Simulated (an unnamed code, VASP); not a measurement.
**Se: VASP beside the unnamed code**

```
Se
1.0
     3.14340   -2.07755    0.00000
     3.14340    2.07755    0.00000
     0.00000    0.00000    8.47484
Se
4
Direct
  0.85000 0.15000 0.11700
  0.65000 0.35000 0.61700
  0.15000 0.85000 0.88300
  0.35000 0.65000 0.38300
```

Alike in both runs: task single point; functional PBEsol; k mesh 6 × 6 × 2; occupations gaussian, width 0.1 eV; no spin polarisation.

|  | VASP | unnamed code |
| --- | --- | --- |
| version | VASP 6.6.1 | unnamed code |
| potentials or method | VASP PAW PBE potentials, release 64 (Se) | scalar-relativistic, plane waves, PAW |
| plane-wave cutoff (eV) | 520 | 420 |
| valence electrons in the cell | 24 | 64 |

```csv
,VASP,unnamed code,unnamed code less VASP
gap on the k mesh at the Fermi level (eV),none,none,-
pressure (GPa),-5.7,-5.7,-0.07
"traceless stress, the component that is largest in VASP (GPa)",3.50,3.57,+0.073
rms of the force components (eV/Å),0.426,0.443,+0.0169
```

VASP's potentials were made for PBE, not for PBEsol. Atom by atom the forces differ by 0.017 eV/Å (rms over components). A gap of «none» marks a metal or a gap that the smearing closes. VASP's potentials hold 24 valence electrons a cell and the unnamed code's 64, so a difference there can come from the potentials and not from the codes.

The k mesh is coarse, so the values compare programs but aren't converged.
